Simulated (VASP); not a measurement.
# CuSb2 (P1) in VASP: single point with PBE

Aim: the single point of CuSb2 with PBE.

All numbers are computed with VASP 6.6.1; they aren't measurements. Logs are shortened: lines on timing, memory, paths and dates and some standing lists are left out, and cuts for length are marked.

## (1) The cell of the first run

The typed cell holds 3 atoms: a = 3.972 Å, b = 4.044 Å, c = 4.861 Å, α = 89.49°, β = 90.16°, γ = 118.63°.

## (2) Single point, PBE (atoms moved at random and the cell strained at random)

Contents of INCAR:

```
PREC = Accurate
ENCUT = 520
EDIFF = 1E-6
ISMEAR = 0
SIGMA = 0.05
LREAL = False
LASPH = True
NELM = 60
ALGO = Normal
ISIF = 2
LWAVE = False
LCHARG = False
GGA = PE
NBANDS = 18
```

Contents of KPOINTS:

```
regular mesh
0
Gamma
  10 10 8
```

Contents of POSCAR:

```
CuSb2
1.0
    3.9715649279      0.0274025260     -0.0055064911
   -1.9620511803      3.5358421581      0.0178353867
   -0.0067747080      0.0214263409      4.8609000917
Cu Sb
1 2
Direct
   -0.0054210393      0.0861053062      0.0040511452
    0.3576159332      0.6398385496      0.2939086785
    0.6478051061      0.2740561442      0.7020401763
```

Potentials or basis: VASP PAW PBE potentials, release 64 (Cu, Sb).

Launch:

```sh
$ cat potpaw_PBE.64/Cu/POTCAR potpaw_PBE.64/Sb/POTCAR > POTCAR
$ mpirun -np 1 vasp_std > vasp.out
```

OUTCAR:

```text
PREC = Accurate
   ENCUT = 520
   EDIFF = 1E-6
   ISMEAR = 0
   LREAL = False
   LASPH = True
   NELM = 60
   ISIF = 2
   GGA = PE

 ion  position               nearest neighbor table
   1  0.995  0.086  0.004-   3 2.37   2 2.46   2 2.69   3 2.75   2 3.12   3 3.25
   2  0.358  0.640  0.294-   1 2.46   1 2.69   3 3.00   3 3.01   1 3.12   3 3.17   3 3.64   3 3.68

   3  0.648  0.274  0.702-   1 2.37   1 2.75   2 3.00   2 3.01   2 3.17   1 3.25   2 3.64   2 3.68

  LATTYP: Found a triclinic cell.
 ALAT       =     3.9716632783
 B/A-ratio  =     2.9069413173
 C/A-ratio  =     3.0098757188
 COS(alpha) =     0.0008694739
 COS(beta)  =     0.5046277018
 COS(gamma) =     0.8546779664

  Lattice vectors:

 A1 = (   3.9715649279,   0.0274025260,  -0.0055064911)
 A2 = (   9.8984063281,  -3.4596107652,   4.8320517228)
 A3 = (   5.9946280915,   3.5477945283,  -9.7149777789)

Analysis of symmetry for initial positions (statically):
=====================================================================
 Subroutine PRICEL returns:
 Original cell was already a primitive cell.

 Routine SETGRP: Setting up the symmetry group for a
 triclinic supercell.

 Subroutine GETGRP returns: Found  1 space group operations
 (whereof  1 operations were pure point group operations)
 out of a pool of  2 trial point group operations.

The static configuration has the point symmetry C_1 .

Analysis of symmetry for dynamics (positions and initial velocities):
=====================================================================
 Subroutine PRICEL returns:
 Original cell was already a primitive cell.

 Routine SETGRP: Setting up the symmetry group for a
 triclinic supercell.

 Subroutine GETGRP returns: Found  1 space group operations
 (whereof  1 operations were pure point group operations)
 out of a pool of  2 trial point group operations.

The dynamic configuration has the point symmetry C_1 .

 Subroutine INISYM returns: Found  1 space group operations
 (whereof  1 operations are pure point group operations),
 and found     1 'primitive' translations

----------------------------------------------------------------------------------------

                                     Primitive cell

  volume of cell :      68.5207
[... 87 lines left out ...]
   LSORBIT =      F    spin-orbit coupling
   LASPH  =      T    aspherical Exc in radial PAW
   ENCUT  =  520.0 eV  38.22 Ry    6.18 a.u.   7.38  7.52  9.04*2*pi/ulx,y,z
   NELM   =     60;   NELMIN=  2; NELMDL= -5     # of ELM steps
   EDIFF  = 0.1E-05   stopping-criterion for ELM
   LREAL  =      F    real-space projection
   EDIFFG = 0.1E-04   stopping-criterion for IOM
   NSW    =      0    number of steps for IOM
   IBRION =     -1    ionic relax: 0-MD 1-quasi-New 2-CG
   NFREE  =      0    steps in history (QN), initial steepest desc. (CG)
   ISIF   =      2    stress and relaxation
   ISYM   =      2    0-nonsym 1-usesym 2-fastsym
   POTIM  = 0.5000    time-step for ionic-motion
   TEBEG  =    0.0;   TEEND  =   0.0 temperature during run
   PSTRESS=    0.0 pullay stress
   NELECT =      21.0000    total number of electrons
   NUPDOWN=      -1.0000    fix difference up-down
   EMIN   =  10.00;   EMAX   =-10.00  energy-range for DOS
   EFERMI =   0.00;   METHOD = LEGACY
   ISMEAR =     0;   SIGMA  =   0.05  broadening in eV -4-tet -1-fermi 0-gaus
   EFERMI_NEDOS =   21; number of points for ismear=-14 and -15
   IALGO  =     38    algorithm
   IMIX   =      4    mixing-type and parameters
     AMIX     =   0.40;   BMIX     =  1.00
     AMIX_MAG =   1.60;   BMIX_MAG =  1.00
  volume/ion in A,a.u.               =      22.84       154.13
  Fermi-wavevector in a.u.,A,eV,Ry     =   1.103758  2.085801 16.575739  1.218282
  Thomas-Fermi vector in A             =   2.240221
   LORBIT       =      0    0 simple, 1 ext, 2 COOP (PROOUT), +10 PAW based schemes
   GGA     = PE    functional components
   LHFCALC =     F    Hartree Fock is set to
   AEXX    =    0.0000 exact exchange contribution
   IVDW    =     0    specifies the selected vdW correction
   LEPSILON=     F    determine dielectric tensor
   LRPA    =     F    only Hartree local field effects (RPA)
 non-spin polarized calculation
 Gauss-broadening in eV      SIGMA  =   0.05
  energy-cutoff  :      520.00
  volume of cell :       68.52
 maximum number of plane-waves:      1867
 NGX is ok and might be reduce to    30
   NGX = 15   NGY = 15   NGZ = 19

 number of electron      20.9999995 magnetization

 Free energy of the ion-electron system (eV)
  ---------------------------------------------------
  ext. energy  EPLUGINS =         0.00000000
  ---------------------------------------------------
  free energy    TOTEN  =       -11.16290621 eV

  energy without entropy =      -11.16075044  energy(sigma->0) =      -11.16182833

 E-fermi :   7.6448     XC(G=0): -10.3758

 val. band max:        7.6386505901   @ k =  -0.1000   0.4000  -0.0000
 cond. band min:       7.6486552918   @ k =   0.5000  -0.1000   0.2500
 fundamental gap:      0.0100047017
 Fermi energy:         7.6448069245

 k-point     1 :       0.0000    0.0000    0.0000
  band No.  band energies     occupation
      1      -4.6653      2.00000
      2       0.3712      2.00000
      3       2.6084      2.00000
      4       3.9338      2.00000
      5       4.0882      2.00000
      6       4.2347      2.00000
[... 481 lines left out ...]
      5       3.9632      2.00000
      6       4.2096      2.00000
[... 10 lines left out ...]
     17      15.4709      0.00000
     18      15.7057      0.00000

 [... further k-points ...]

------------------------ aborting loop because EDIFF is reached ----------------------------------------

  FORCE on cell =-STRESS in cart. coord.  units (eV):
  Direction    XX          YY          ZZ          XY          YZ          ZX
  --------------------------------------------------------------------------------------
  -------------------------------------------------------------------------------------
  Total        1.9689507      1.7633053      2.3769341     -0.4900409      0.3806852      1.8916472
  in kB       46.0387590     41.2302804     55.5783844    -11.4583250      8.9013276     44.2312199
  external PRESSURE =      47.6158079 kB  Pullay stress =       0.0000000 kB

 VOLUME and BASIS-vectors are now :
 -----------------------------------------------------------------------------
  energy-cutoff  :      520.00
  volume of cell :       68.52
      direct lattice vectors                 reciprocal lattice vectors
     3.971564928  0.027402526 -0.005506491     0.250829202  0.139187333 -0.000263939
    -1.962051180  3.535842158  0.017835387    -0.001945674  0.281744671 -0.001244613
    -0.006774708  0.021426341  4.860900092     0.000291282 -0.000876091  0.205727484

 POSITION                                       TOTAL-FORCE (eV/Angst)
 -----------------------------------------------------------------------------------
      3.78106      0.33180      0.01575         1.302934     -1.436284      0.396325
      0.16291      2.27847      1.43810        -0.037351      0.984100      0.232341
      2.03033      1.00181      3.41387        -1.265583      0.452184     -0.628666
 -----------------------------------------------------------------------------------
    total drift:                               -0.000004      0.001080      0.000637

  FREE ENERGIE OF THE ION-ELECTRON SYSTEM (eV)
  ---------------------------------------------------
  free  energy   TOTEN  =       -11.1629062118 eV

  energy  without entropy=      -11.1607504400  energy(sigma->0) =      -11.16182833
```

stdout:

```text
POSCAR found type information on POSCAR CuSb
 POSCAR found :  2 types and       3 ions
 scaLAPACK will be used
 LDA part: xc-table for (Slater+PW92), standard interpolation
 POSCAR, INCAR and KPOINTS ok, starting setup
 FFT: planning ... GRIDC
 FFT: planning ... GRID_SOFT
 FFT: planning ... GRID
 WAVECAR not read
 entering main loop
```

Wall time 7.3 min (1 thread of Intel Xeon Platinum 8259CL at 2.50GHz (Skylake/Cascade Lake), shared host); peak memory 0.57 GiB.

What came out:

```
Free energy            : -11.1629 eV
Pressure               : 4.8 GPa
Largest force          : 1.979 eV/Å
Band gap on the k mesh : zero (an odd number of electrons rules out a gap without spin polarisation)
```

Forces on the atoms (eV/Å):
```
Cu   1.303 -1.436  0.396
Sb  -0.037  0.984  0.232
Sb  -1.266  0.452 -0.629
```

Caveat: the cell differs from its parent crystal (atoms moved at random and the cell strained at random); the cell stands under pressure; spin-orbit coupling is left out, which moves the levels of the heavy elements; an odd number of electrons without spin polarisation forces a metal; a magnetic or distorted state may lie lower.
